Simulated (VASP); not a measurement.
Here is a VASP 6.6.1 calculation.

Contents of INCAR:

```
PREC     = Accurate       # precision mode
ENCUT    = 600            # plane-wave cutoff, eV
EDIFF    = 1E-7           # SCF threshold, eV
ISMEAR   = 0              # smearing method
SIGMA    = 0.02           # smearing width, eV
LREAL    = F              # projectors in reciprocal space
LASPH    = T              # aspherical terms in the spheres
NELM     = 80             # most SCF steps
ALGO     = Normal         # electronic algorithm
ISIF     = 4              # what is computed and relaxed
LWAVE    = F              # write WAVECAR
LCHARG   = F              # write CHGCAR
GGA      = PE             # functional
IBRION   = 2              # ionic algorithm
NSW      = 50             # ionic steps
EDIFFG   = -0.01          # ionic threshold
```

The input KPOINTS:

```
regular mesh
0
Gamma
  6 6 6
```

Contents of POSCAR:

```
Hg3P2
1.0
    3.5616342229      2.0563104773      3.3811381015
   -3.5616342229      2.0563104773      3.3811381015
    0.0000000000     -4.1126209547      3.3811381015
Hg P
3 2
Direct
    0.5000000000      0.0000000000      0.0000000000
    0.0000000000      0.5000000000      0.0000000000
    0.0000000000      0.0000000000      0.5000000000
    0.2922906271      0.2922906271      0.2922906271
    0.7077093729      0.7077093729      0.7077093729
```

Potentials or basis: VASP PAW PBE potentials, release 64 (Hg, P).

The run is started by

```bash
$ cat potpaw_PBE.64/Hg/POTCAR potpaw_PBE.64/P/POTCAR > POTCAR
$ mpirun -np 1 vasp_std > vasp.out
```

Question: Estimate the band gap on the k mesh.

Answer: 1.62 eV (least direct gap 1.85 eV).

Forces on the atoms (eV/Å):
```
Hg   0.000  0.000  0.000
Hg   0.000  0.000  0.000
Hg   0.000  0.000  0.000
P    0.000  0.000 -0.003
P    0.000  0.000  0.003
```

Caveat: spin-orbit coupling is left out, which moves the levels of the heavy elements. A k mesh can miss the band edges.

Run time: the PBE cell relaxation behind this (5 atoms in its input) took 9.5 min of wall time on one MPI rank of Intel Xeon Platinum 8488C (Sapphire Rapids). The host was shared with other jobs, which can slow a run.
